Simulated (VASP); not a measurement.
# Pt in VASP: single point with PBE+D3(BJ)

Aim: the single point of Pt with PBE+D3(BJ).

All numbers are computed with VASP 6.6.1; they aren't measurements. Logs are shortened: lines on timing, memory, paths and dates and some standing lists are left out, and cuts for length are marked.

### Step 1. The cell of the first run

The cell holds a slab with vacuum, 3 atoms: a = 2.894 Å, b = 2.894 Å, c = 28.436 Å, α = 90.00°, β = 90.00°, γ = 120.00°.

### Step 2. Single point, PBE+D3(BJ)

File INCAR:

```
  PREC = Accurate
  ENCUT = 400
  EDIFF = 1E-6
  ISMEAR = 1
  SIGMA = 0.1
  LREAL = False
  LASPH = True
  NELM = 120
  ALGO = Normal
  ISIF = 2
  LWAVE = False
  LCHARG = False
  LDIPOL = True
  IDIPOL = 3
  DIPOL = 0.5 0.5 0.323
  GGA = PE
  IVDW = 12
  NBANDS = 22
  GGA_COMPAT = False
  NELMDL = -8
```

File KPOINTS:

```
regular mesh
0
Gamma
  15 15 1
```

File POSCAR:

```
Pt
1.0
    2.8939869419      0.0000000000      0.0000000000
   -1.4469934709      2.5062662099      0.0000000000
    0.0000000000      0.0000000000     28.4360328557
Pt
3
Direct
    0.0000000000      0.0000000000      0.2461665464
    0.6666666667      0.3333333333      0.3225007475
    0.3333333333      0.6666666667      0.3989823694
```

Potentials or basis: VASP PAW PBE potentials, release 64 (Pt).

On the command line:

```console
> cat potpaw_PBE.64/Pt/POTCAR > POTCAR
> mpirun -np 1 vasp_std > vasp.out
```

OUTCAR:

```text
PREC = Accurate
   ENCUT = 400
   EDIFF = 1E-6
   ISMEAR = 1
   LREAL = False
   LASPH = True
   NELM = 120
   ISIF = 2
   GGA = PE
   IVDW = 12
   NELMDL = -8
 IVDW          = 12

 ion  position               nearest neighbor table
   1  0.000  0.000  0.246-   2 2.74   2 2.74   2 2.74
   2  0.667  0.333  0.323-   1 2.74   1 2.74   1 2.74   3 2.74   3 2.74   3 2.74
   3  0.333  0.667  0.399-   2 2.74   2 2.74   2 2.74

  LATTYP: Found a hexagonal cell.
 ALAT       =     2.8939869419
 C/A-ratio  =     9.8259022679

  Lattice vectors:

 A1 = (   2.8939869419,   0.0000000000,   0.0000000000)
 A2 = (  -1.4469934709,   2.5062662099,   0.0000000000)
 A3 = (   0.0000000000,   0.0000000000,  28.4360328557)

Analysis of symmetry for initial positions (statically):
=====================================================================
 Subroutine PRICEL returns:
 Original cell was already a primitive cell.

 Routine SETGRP: Setting up the symmetry group for a
 hexagonal supercell.

 Subroutine GETGRP returns: Found  6 space group operations
 (whereof  6 operations were pure point group operations)
 out of a pool of 24 trial point group operations.

The static configuration has the point symmetry C_3v.

Analysis of symmetry for dynamics (positions and initial velocities):
=====================================================================
 Subroutine PRICEL returns:
 Original cell was already a primitive cell.

 Routine SETGRP: Setting up the symmetry group for a
 hexagonal supercell.

 Subroutine GETGRP returns: Found  6 space group operations
 (whereof  6 operations were pure point group operations)
 out of a pool of 24 trial point group operations.

The dynamic configuration has the point symmetry C_3v.

 Subroutine INISYM returns: Found  6 space group operations
 (whereof  6 operations are pure point group operations),
 and found     1 'primitive' translations

----------------------------------------------------------------------------------------

                                     Primitive cell

  volume of cell :     206.2494

  direct lattice vectors                    reciprocal lattice vectors
     2.893986942  0.000000000  0.000000000     0.345544061  0.199499957  0.000000000
    -1.446993471  2.506266210  0.000000000     0.000000000  0.398999913  0.000000000
     0.000000000  0.000000000 28.436032856     0.000000000  0.000000000  0.035166649

  length of vectors
     2.893986942  2.893986942 28.436032856     0.398999913  0.398999913  0.035166649

  position of ions in fractional coordinates (direct lattice)
     0.000000000  0.000000000  0.246166546
[... 88 lines left out ...]
   POTIM  = 0.5000    time-step for ionic-motion
   TEBEG  =    0.0;   TEEND  =   0.0 temperature during run
   PSTRESS=    0.0 pullay stress
   NELECT =      30.0000    total number of electrons
   NUPDOWN=      -1.0000    fix difference up-down
   EMIN   =  10.00;   EMAX   =-10.00  energy-range for DOS
   EFERMI =   0.00;   METHOD = LEGACY
   ISMEAR =     1;   SIGMA  =   0.10  broadening in eV -4-tet -1-fermi 0-gaus
   EFERMI_NEDOS =   21; number of points for ismear=-14 and -15
   IALGO  =     38    algorithm
   IMIX   =      4    mixing-type and parameters
     AMIX     =   0.40;   BMIX     =  1.00
     AMIX_MAG =   1.60;   BMIX_MAG =  1.00
  volume/ion in A,a.u.               =      68.75       463.95
  Fermi-wavevector in a.u.,A,eV,Ry     =   0.860963  1.626984 10.085410  0.741257
  Thomas-Fermi vector in A             =   1.978546
   LORBIT       =      0    0 simple, 1 ext, 2 COOP (PROOUT), +10 PAW based schemes
   GGA     = PE    functional components
   LHFCALC =     F    Hartree Fock is set to
   AEXX    =    0.0000 exact exchange contribution
   IVDW    =    12    specifies the selected vdW correction
   LEPSILON=     F    determine dielectric tensor
   LRPA    =     F    only Hartree local field effects (RPA)
 non-spin polarized calculation
 Methfessel and Paxton  Order N= 1 SIGMA  =   0.10
  energy-cutoff  :      400.00
  volume of cell :      206.25
 maximum number of plane-waves:      3777
 NGX is ok and might be reduce to    20

 dipolmoment           0.000000      0.000000      0.000000 electrons x Angstroem

 number of electron      29.9999998 magnetization

 dipolmoment           0.000000      0.000000     -0.000079 electrons x Angstroem

 Free energy of the ion-electron system (eV)
  ---------------------------------------------------
  ext. energy  EPLUGINS =         0.00000000
  ---------------------------------------------------
  free energy    TOTEN  =       -16.63543908 eV

  energy without entropy =      -16.63594173  energy(sigma->0) =      -16.63560663

 E-fermi :  -2.0274     XC(G=0):  -3.7146

 val. band max:       -2.0383159761   @ k =   0.0667   0.0000   0.0000
 cond. band min:      -2.0246195682   @ k =   0.1333   0.0667   0.0000
 fundamental gap:      0.0136964078
 Fermi energy:        -2.0274238707

 k-point     1 :       0.0000    0.0000    0.0000
  band No.  band energies     occupation
      1     -10.7017      2.00000
      2      -8.7023      2.00000
      3      -8.2958      2.00000
      4      -5.4294      2.00000
      5      -5.4294      2.00000
      6      -5.2090      2.00000
[... 589 lines left out ...]
     21       5.4997      0.00000
     22       6.5913      0.00000

 [... further k-points ...]

------------------------ aborting loop because EDIFF is reached ----------------------------------------

 vacuum level on the upper side and lower side of the slab       (xc-potential included)        -0.009        -0.007

 Edisp (eV)   -1.44602

 E8    (eV) :    -0.6946

  FORCE on cell =-STRESS in cart. coord.  units (eV):
  Direction    XX          YY          ZZ          XY          YZ          ZX
  --------------------------------------------------------------------------------------
  -------------------------------------------------------------------------------------
  Total      -7.15205    -7.15205    -0.18894    -0.00000     0.00000    -0.00000
  in kB     -55.55824   -55.55824    -1.46768    -0.00000     0.00000    -0.00000
  external pressure =      -37.53 kB  Pullay stress =        0.00 kB

 VOLUME and BASIS-vectors are now :
 -----------------------------------------------------------------------------
  energy-cutoff  :      400.00
  volume of cell :      206.25
      direct lattice vectors                 reciprocal lattice vectors
     2.893986942  0.000000000  0.000000000     0.345544061  0.199499957  0.000000000
    -1.446993471  2.506266210  0.000000000     0.000000000  0.398999913  0.000000000
     0.000000000  0.000000000 28.436032856     0.000000000  0.000000000  0.035166649

 POSITION                                       TOTAL-FORCE (eV/Angst)
 -----------------------------------------------------------------------------------
      0.00000      0.00000      7.00000        -0.000000      0.000000      0.020805
      1.44699      0.83542      9.17064         0.000000      0.000000      0.024368
     -0.00000      1.67084     11.34548         0.000000     -0.000000     -0.045173
 -----------------------------------------------------------------------------------
    total drift:                               -0.000000     -0.000000      0.000025

  FREE ENERGIE OF THE ION-ELECTRON SYSTEM (eV)
  ---------------------------------------------------
  free  energy   TOTEN  =       -18.0814586524 eV

  energy  without entropy=      -18.0819613052  energy(sigma->0) =      -18.08162620

 vacuum level on the upper side and lower side of the slab         3.664         3.666
```

OSZICAR:

```text
N       E                     dE             d eps       ncg     rms          rms(c)
DAV:   1     0.179984776921E+03    0.17998E+03   -0.10154E+04  1188   0.876E+02
DAV:   2    -0.718942140870E+01   -0.18717E+03   -0.17027E+03  1708   0.193E+02
DAV:   3    -0.175339061693E+02   -0.10344E+02   -0.95080E+01  1448   0.478E+01
[... 18 lines left out ...]
DAV:  22    -0.166354312373E+02   -0.29820E-05   -0.36143E-07   842   0.374E-03    0.211E-03
DAV:  23    -0.166354347659E+02   -0.35287E-05   -0.63230E-07   898   0.371E-03    0.163E-03
DAV:  24    -0.166354368444E+02   -0.20785E-05   -0.14990E-07   890   0.164E-03    0.176E-03
DAV:  25    -0.166354382362E+02   -0.13917E-05   -0.93700E-08   846   0.153E-03    0.118E-03
DAV:  26    -0.166354390771E+02   -0.84090E-06   -0.55336E-08   858   0.125E-03
   1 F= -.18081459E+02 E0= -.18081626E+02  d E =0.502653E-03
```

stdout:

```text
POSCAR found type information on POSCAR Pt
 POSCAR found :  1 types and       3 ions
 scaLAPACK will be used
 LDA part: xc-table for (Slater+PW92), standard interpolation
 POSCAR, INCAR and KPOINTS ok, starting setup
 FFT: planning ... GRIDC
 FFT: planning ... GRID_SOFT
 FFT: planning ... GRID
 WAVECAR not read
 entering main loop
```

Wall time 1.9 min (1 thread of Intel Xeon (Emerald Rapids), shared host); peak memory 0.28 GiB.

What came out:

| Item | Value |
| --- | --- |
| Free energy | -18.0815 eV |
| Largest force | 0.045 eV/Å |
| Band gap on the k mesh | zero (bands 15 and 16 overlap by 1.11 eV) |
| Dispersion energy per atom | -0.482 eV |

Forces on the atoms (eV/Å):
```
Pt   0.000  0.000  0.021
Pt   0.000  0.000  0.024
Pt   0.000  0.000 -0.045
```

Caveat: spin-orbit coupling is left out, which moves the levels of the heavy elements.
